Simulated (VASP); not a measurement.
# SnSe2 in VASP: further runs

Runs on SnSe2. Level: PBE+D3(BJ). Tasks: single point.

All numbers are computed with VASP 6.6.1; they aren't measurements. Logs are shortened: lines on timing, memory, paths and dates and some standing lists are left out, and cuts for length are marked.

## Step 1: The cell of the first run

The cell holds a slab with vacuum, 6 atoms: a = 3.838 Å, b = 3.838 Å, c = 24.204 Å, α = 90.00°, β = 90.00°, γ = 120.00°.

## Step 2: Single point, PBE+D3(BJ)

INCAR

```
PREC = Accurate ; ENCUT = 400
EDIFF = 1E-6 ; ISMEAR = 0
SIGMA = 0.05 ; LREAL = False
LASPH = True ; NELM = 120
ALGO = Normal ; ISIF = 2
LWAVE = False ; LCHARG = True
LDIPOL = True ; IDIPOL = 3
DIPOL = 0.5 0.5 0.500 ; GGA = PE
IVDW = 12 ; LELF = True
LVHAR = True ; LVACPOTAV = True
NBANDS = 35 ; GGA_COMPAT = False
NELMDL = -8
```

KPOINTS

```
regular mesh
0
Gamma
  9 9 1
```

POSCAR

```
SnSe2
1.0
    3.8380776313      0.0000000000      0.0000000000
   -1.9190388156      3.3238727304      0.0000000000
    0.0000000000      0.0000000000     24.2035581973
Se Sn
4 2
Direct
    0.6666666667      0.3333333333      0.3098717940
    0.3333333333      0.6666666667      0.4416243093
    0.6666666667      0.3333333333      0.5583756907
    0.3333333333      0.6666666667      0.6901282060
    0.0000000000      0.0000000000      0.3757480516
    0.0000000000      0.0000000000      0.6242519484
```

Potentials or basis: VASP PAW PBE potentials, release 64 (Se, Sn_d).

Started as:

```
> cat potpaw_PBE.64/Se/POTCAR potpaw_PBE.64/Sn_d/POTCAR > POTCAR
> mpirun -np 1 vasp_std > vasp.out
```

OUTCAR:

```text
PREC = Accurate
   ENCUT = 400
   EDIFF = 1E-6
   ISMEAR = 0
   LREAL = False
   LASPH = True
   NELM = 120
   ISIF = 2
   GGA = PE
   IVDW = 12
   NELMDL = -8
 IVDW          = 12

 ion  position               nearest neighbor table
   1  0.667  0.333  0.310-   5 2.73   5 2.73   5 2.73
   2  0.333  0.667  0.442-   5 2.73   5 2.73   5 2.73
   3  0.667  0.333  0.558-   6 2.73   6 2.73   6 2.73
   4  0.333  0.667  0.690-   6 2.73   6 2.73   6 2.73
   5  0.000  0.000  0.376-   1 2.73   1 2.73   1 2.73   2 2.73   2 2.73   2 2.73
   6  0.000  0.000  0.624-   4 2.73   4 2.73   4 2.73   3 2.73   3 2.73   3 2.73

  LATTYP: Found a hexagonal cell.
 ALAT       =     3.8380776313
 C/A-ratio  =     6.3061669206

  Lattice vectors:

 A1 = (   3.8380776313,   0.0000000000,   0.0000000000)
 A2 = (  -1.9190388156,   3.3238727304,   0.0000000000)
 A3 = (   0.0000000000,   0.0000000000,  24.2035581973)

Analysis of symmetry for initial positions (statically):
=====================================================================
 Subroutine PRICEL returns:
 Original cell was already a primitive cell.

 Routine SETGRP: Setting up the symmetry group for a
 hexagonal supercell.

 Subroutine GETGRP returns: Found 12 space group operations
 (whereof 12 operations were pure point group operations)
 out of a pool of 24 trial point group operations.

The static configuration has the point symmetry D_3d.

Analysis of symmetry for dynamics (positions and initial velocities):
=====================================================================
 Subroutine PRICEL returns:
 Original cell was already a primitive cell.

 Routine SETGRP: Setting up the symmetry group for a
 hexagonal supercell.

 Subroutine GETGRP returns: Found 12 space group operations
 (whereof 12 operations were pure point group operations)
 out of a pool of 24 trial point group operations.

The dynamic configuration has the point symmetry D_3d.

 Subroutine INISYM returns: Found 12 space group operations
 (whereof 12 operations are pure point group operations),
 and found     1 'primitive' translations

----------------------------------------------------------------------------------------

                                     Primitive cell

  volume of cell :     308.7716

  direct lattice vectors                    reciprocal lattice vectors
     3.838077631  0.000000000  0.000000000     0.260547101  0.150426939  0.000000000
    -1.919038816  3.323872730  0.000000000     0.000000000  0.300853878  0.000000000
     0.000000000  0.000000000 24.203558197     0.000000000  0.000000000  0.041316239

  length of vectors
     3.838077631  3.838077631 24.203558197     0.300853878  0.300853878  0.041316239

  position of ions in fractional coordinates (direct lattice)
     0.666666667  0.333333333  0.309871794
     0.333333333  0.666666667  0.441624309
     0.666666667  0.333333333  0.558375691
     0.333333333  0.666666667  0.690128206
     0.000000000  0.000000000  0.375748052
     0.000000000  0.000000000  0.624251948

  ion indices of the primitive-cell ions
   primitive index   ion index
                 1           1
                 2           2
                 3           3
                 4           4
                 5           5
                 6           6

----------------------------------------------------------------------------------------

 KPOINTS: regular mesh

Automatic generation of k-mesh.
 Grid dimensions read from file:
 generate k-points for:    9    9    1

 Generating k-lattice:

  Cartesian coordinates                     Fractional coordinates (reciprocal lattice)
     0.028949678  0.016714104  0.000000000     0.111111111  0.000000000  0.000000000
     0.000000000  0.033428209  0.000000000     0.000000000  0.111111111  0.000000000
     0.000000000  0.000000000  0.041316239     0.000000000  0.000000000  1.000000000

  Length of vectors
     0.033428209  0.033428209  0.041316239

  Shift w.r.t. Gamma in fractional coordinates (k-lattice)
     0.000000000  0.000000000  0.000000000

 Subroutine IBZKPT returns following result:
 ===========================================

 Found     12 irreducible k-points:

 Following reciprocal coordinates:
            Coordinates               Weight
  0.000000  0.000000  0.000000      1.000000
  0.111111  0.000000  0.000000      6.000000
  0.222222  0.000000  0.000000      6.000000
  0.333333  0.000000  0.000000      6.000000
  0.444444  0.000000  0.000000      6.000000
  0.111111  0.111111  0.000000      6.000000
  0.222222  0.111111  0.000000     12.000000
  0.333333  0.111111  0.000000     12.000000
  0.444444  0.111111  0.000000      6.000000
  0.222222  0.222222  0.000000      6.000000
  0.333333  0.222222  0.000000     12.000000
  0.333333  0.333333  0.000000      2.000000
   k-points           NKPTS =     12   k-points in BZ     NKDIM =     12   number of bands    NBANDS=     35
   number of dos      NEDOS =    301   number of ions     NIONS =      6
   total plane-waves  NPLWV = 125440
   dimension x,y,z NGX =    28 NGY =   28 NGZ =  160
   dimension x,y,z NGXF=    56 NGYF=   56 NGZF=  320
   ions per type =               4   2
   NGX,Y,Z   is equivalent  to a cutoff of  12.13, 12.13, 10.99 a.u.
   NGXF,Y,Z  is equivalent  to a cutoff of  24.26, 24.26, 21.98 a.u.
 SYSTEM =  unknown system
   PREC   = accura    normal or accurate (medium, high low for compatibility)
   ISTART =      0    job   : 0-new  1-cont  2-samecut
   ICHARG =      2    charge: 1-file 2-atom 10-const
   ISPIN  =      1    spin polarized calculation?
   LNONCOLLINEAR =      F non collinear calculations
   LSORBIT =      F    spin-orbit coupling
   LASPH  =      T    aspherical Exc in radial PAW
   ENCUT  =  400.0 eV  29.40 Ry    5.42 a.u.   6.26  6.26 39.47*2*pi/ulx,y,z
   NELM   =    120;   NELMIN=  2; NELMDL= -8     # of ELM steps
   EDIFF  = 0.1E-05   stopping-criterion for ELM
   LREAL  =      F    real-space projection
   EDIFFG = 0.1E-04   stopping-criterion for IOM
   NSW    =      0    number of steps for IOM
   IBRION =     -1    ionic relax: 0-MD 1-quasi-New 2-CG
   NFREE  =      0    steps in history (QN), initial steepest desc. (CG)
   ISIF   =      2    stress and relaxation
   ISYM   =      2    0-nonsym 1-usesym 2-fastsym
   POTIM  = 0.5000    time-step for ionic-motion
   TEBEG  =    0.0;   TEEND  =   0.0 temperature during run
   PSTRESS=    0.0 pullay stress
   NELECT =      52.0000    total number of electrons
   NUPDOWN=      -1.0000    fix difference up-down
   EMIN   =  10.00;   EMAX   =-10.00  energy-range for DOS
   EFERMI =   0.00;   METHOD = LEGACY
   ISMEAR =     0;   SIGMA  =   0.05  broadening in eV -4-tet -1-fermi 0-gaus
   EFERMI_NEDOS =   21; number of points for ismear=-14 and -15
   IALGO  =     38    algorithm
   IMIX   =      4    mixing-type and parameters
     AMIX     =   0.40;   BMIX     =  1.00
     AMIX_MAG =   1.60;   BMIX_MAG =  1.00
  volume/ion in A,a.u.               =      51.46       347.28
  Fermi-wavevector in a.u.,A,eV,Ry     =   0.904059  1.708424 11.120353  0.817323
  Thomas-Fermi vector in A             =   2.027460
   LORBIT       =      0    0 simple, 1 ext, 2 COOP (PROOUT), +10 PAW based schemes
   GGA     = PE    functional components
   LHFCALC =     F    Hartree Fock is set to
   AEXX    =    0.0000 exact exchange contribution
   IVDW    =    12    specifies the selected vdW correction
   LEPSILON=     F    determine dielectric tensor
   LRPA    =     F    only Hartree local field effects (RPA)
 non-spin polarized calculation
 Gauss-broadening in eV      SIGMA  =   0.05
  energy-cutoff  :      400.00
  volume of cell :      308.77
 maximum number of plane-waves:      5647
 NGX is ok and might be reduce to    28

 dipolmoment           0.000000      0.000000     -0.000000 electrons x Angstroem

 number of electron      52.0000016 magnetization

 dipolmoment           0.000000      0.000000      0.000000 electrons x Angstroem

 Free energy of the ion-electron system (eV)
  ---------------------------------------------------
  ext. energy  EPLUGINS =         0.00000000
  ---------------------------------------------------
  free energy    TOTEN  =       -23.66984745 eV

  energy without entropy =      -23.66984745  energy(sigma->0) =      -23.66984745

 E-fermi :  -0.6308     XC(G=0):  -5.2019

 val. band max:       -0.9146838220   @ k =   0.1111   0.0000   0.0000
 cond. band min:      -0.1873967090   @ k =   0.4444   0.0000   0.0000
 fundamental gap:      0.7272871130
 Fermi energy:        -0.6307624130

 k-point     1 :       0.0000    0.0000    0.0000
  band No.  band energies     occupation
      1     -22.0957      2.00000
      2     -22.0957      2.00000
      3     -22.0957      2.00000
      4     -22.0957      2.00000
      5     -22.0599      2.00000
      6     -22.0598      2.00000
[... 27 lines left out ...]
     34       3.7203      0.00000
     35       4.5960      0.00000

 k-point     2 :       0.1111    0.0000    0.0000
  band No.  band energies     occupation
      1     -22.1002      2.00000
      2     -22.1002      2.00000
      3     -22.0913      2.00000
      4     -22.0913      2.00000
      5     -22.0570      2.00000
      6     -22.0569      2.00000
[... 27 lines left out ...]
     34       4.0011      0.00000
     35       4.8033      0.00000

 k-point     3 :       0.2222    0.0000    0.0000
  band No.  band energies     occupation
      1     -22.1133      2.00000
      2     -22.1132      2.00000
      3     -22.0820      2.00000
      4     -22.0820      2.00000
      5     -22.0604      2.00000
      6     -22.0604      2.00000
[... 27 lines left out ...]
     34       4.6108      0.00000
     35       5.2755      0.00000
[... 267 lines left out ...]
 k-point    11 :       0.3333    0.2222    0.0000
  band No.  band energies     occupation
      1     -22.1241      2.00000
      2     -22.1239      2.00000
      3     -22.0917      2.00000
      4     -22.0917      2.00000
      5     -22.0602      2.00000
      6     -22.0602      2.00000
[... 27 lines left out ...]
     34       5.4934      0.00000
     35       5.7677      0.00000

 k-point    12 :       0.3333    0.3333    0.0000
  band No.  band energies     occupation
      1     -22.1087      2.00000
      2     -22.1087      2.00000
      3     -22.1084      2.00000
      4     -22.1084      2.00000
      5     -22.0501      2.00000
      6     -22.0501      2.00000
[... 27 lines left out ...]
     34       5.9058      0.00000
     35       6.8396      0.00000

------------------------ aborting loop because EDIFF is reached ----------------------------------------

 Edisp (eV)   -1.83357

 E8    (eV) :    -0.8282

  FORCE on cell =-STRESS in cart. coord.  units (eV):
  Direction    XX          YY          ZZ          XY          YZ          ZX
  --------------------------------------------------------------------------------------
  -------------------------------------------------------------------------------------
  Total      -0.12868    -0.12868     0.02344    -0.00000     0.00000     0.00000
  in kB      -0.66772    -0.66772     0.12161    -0.00000     0.00000     0.00000
  external pressure =       -0.40 kB  Pullay stress =        0.00 kB

 VOLUME and BASIS-vectors are now :
 -----------------------------------------------------------------------------
  energy-cutoff  :      400.00
  volume of cell :      308.77
      direct lattice vectors                 reciprocal lattice vectors
     3.838077631  0.000000000  0.000000000     0.260547101  0.150426939  0.000000000
    -1.919038816  3.323872730  0.000000000     0.000000000  0.300853878  0.000000000
     0.000000000  0.000000000 24.203558197     0.000000000  0.000000000  0.041316239

 POSITION                                       TOTAL-FORCE (eV/Angst)
 -----------------------------------------------------------------------------------
      1.91904      1.10796      7.50000         0.000000      0.000000     -0.017459
     -0.00000      2.21592     10.68888        -0.000000      0.000000      0.034606
      1.91904      1.10796     13.51468        -0.000000      0.000000     -0.034606
     -0.00000      2.21592     16.70356        -0.000000      0.000000      0.017459
      0.00000      0.00000      9.09444        -0.000000     -0.000000     -0.006745
      0.00000      0.00000     15.10912         0.000000      0.000000      0.006745
 -----------------------------------------------------------------------------------
    total drift:                               -0.000000      0.000000      0.000000

  FREE ENERGIE OF THE ION-ELECTRON SYSTEM (eV)
  ---------------------------------------------------
  free  energy   TOTEN  =       -25.5034158190 eV

  energy  without entropy=      -25.5034158190  energy(sigma->0) =      -25.50341582

 vacuum level on the upper side and lower side of the slab         5.043         5.043
```

Run time: 5.3 min. Hardware: 1 thread of Intel Xeon 8481C, shared host; peak memory 0.37 GiB.

What came out:

- Free energy: -25.5034 eV
- Largest force: 0.035 eV/Å
- Band gap on the k mesh: 0.73 eV (least direct gap 0.98 eV)
- Dispersion energy per atom: -0.306 eV

Forces on the atoms (eV/Å):
```
Se   0.000  0.000 -0.017
Se   0.000  0.000  0.035
Se   0.000  0.000 -0.035
Se   0.000  0.000  0.017
Sn   0.000  0.000 -0.007
Sn   0.000  0.000  0.007
```

Levels at points of the mesh, in eV from the valence-band top:
```
           k point  band 22  band 23  band 24  band 25  band 26  band 27  band 28  band 29  band 30  band 31
(0.00, 0.00, 0.00)    -0.50    -0.21    -0.21    -0.09    -0.09     1.27     2.14     3.03     3.13     4.44
```

Caveat: semilocal functionals underestimate gaps, and a narrow one can read as zero; spin-orbit coupling is left out, which moves the levels of the heavy elements.

## Step 3: Single point, PBE+D3(BJ)

INCAR

```
SYSTEM = SnSe2
PREC = Accurate
ENCUT = 400
EDIFF = 1E-6
ISMEAR = 0
SIGMA = 0.05
LREAL = .False.
LASPH = .True.
NELM = 120
ALGO = Normal
ISIF = 2
LWAVE = .False.
LCHARG = .False.
LDIPOL = .True.
IDIPOL = 3
DIPOL = 0.5 0.5 0.500
GGA = PE
IVDW = 12
NBANDS = 35
GGA_COMPAT = .False.
NELMDL = -8
```

KPOINTS

```
regular mesh
0
Gamma
  9 9 1
  0 0 0
```

POSCAR

```
SnSe2
1.0
    3.8380776313      0.0000000000      0.0000000000
   -1.9190388156      3.3238727304      0.0000000000
    0.0000000000      0.0000000000     24.2035581973
Se Sn
4 2
Direct
    0.6666666667      0.3333333333      0.3104850350
    0.3333333333      0.6666666667      0.4423052867
    0.6666666667      0.3333333333      0.5576946971
    0.3333333333      0.6666666667      0.6895149183
    0.0000000000      0.0000000000      0.3763721787
    0.0000000000      0.0000000000      0.6236278842
```

Potentials or basis: VASP PAW PBE potentials, release 64 (Se, Sn_d).

Started as:

```
> cat potpaw_PBE.64/Se/POTCAR potpaw_PBE.64/Sn_d/POTCAR > POTCAR
> mpirun -np 1 vasp_std > vasp.out
```

Run time: 3.9 min. Hardware: 1 thread of Intel Xeon 8481C, shared host; peak memory 0.37 GiB.

The run converged. Its results:

| Property | Result |
| --- | --- |
| Free energy | -25.5036 eV |
| Largest force | 0.014 eV/Å |
| Band gap on the k mesh | 0.72 eV (least direct gap 0.98 eV) |
| Dispersion energy per atom | -0.307 eV |

Forces in eV/Å, atoms in the order of the input:
```
Se   0.000  0.000 -0.014
Se   0.000  0.000  0.014
Se   0.000  0.000 -0.014
Se   0.000  0.000  0.014
Sn   0.000  0.000 -0.001
Sn   0.000  0.000  0.001
```

Levels at points of the mesh, in eV from the valence-band top:
```csv
k point,band 22,band 23,band 24,band 25,band 26,band 27,band 28,band 29,band 30,band 31
"(0.00, 0.00, 0.00)",-0.51,-0.21,-0.21,-0.09,-0.09,1.26,2.15,3.02,3.13,4.43
```

Caveat: semilocal functionals underestimate gaps, and a narrow one can read as zero; spin-orbit coupling is left out, which moves the levels of the heavy elements.
